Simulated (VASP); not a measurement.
A run of VASP 6.6.1:

File INCAR:

```
PREC = Accurate
ENCUT = 400
EDIFF = 1E-6
ISMEAR = 0
SIGMA = 0.04
LREAL = False
LASPH = True
NELM = 120
ALGO = Normal
ISIF = 2
LWAVE = False
LCHARG = False
LDIPOL = True
IDIPOL = 3
DIPOL = 0.5 0.5 0.378
GGA = PS
IVDW = 12
NBANDS = 20
GGA_COMPAT = False
NELMDL = -8
```

KPOINTS

```
Automatic mesh
0
Gamma
  12 12 1
```

POSCAR

```
WS2
1.0
    3.1525919908      0.0000000000      0.0000000000
   -1.5762959954      2.7302247519      0.0000000000
    0.0000000000      0.0000000000     24.5400000000
S W
2 1
Direct
    0.6666666667      0.3333333333      0.3147137256
    0.6666666667      0.3333333333      0.4418853251
    0.3333333333      0.6666666667      0.3783157515
```

Potentials or basis: VASP PAW PBE potentials, release 64 (S, W_sv).

Run with:

```console
$ cat potpaw_PBE.64/S/POTCAR potpaw_PBE.64/W_sv/POTCAR > POTCAR
$ mpirun -np 1 vasp_std > vasp.out
```

Hardware: 1 thread of Intel Xeon 8259CL (shared host).

Estimate the wall time of this run.

Run time: 110 s on 1 thread of Intel Xeon 8259CL, with other jobs on the host, peak memory 0.31 GiB. Counts: scf iterations 25, k points 19.
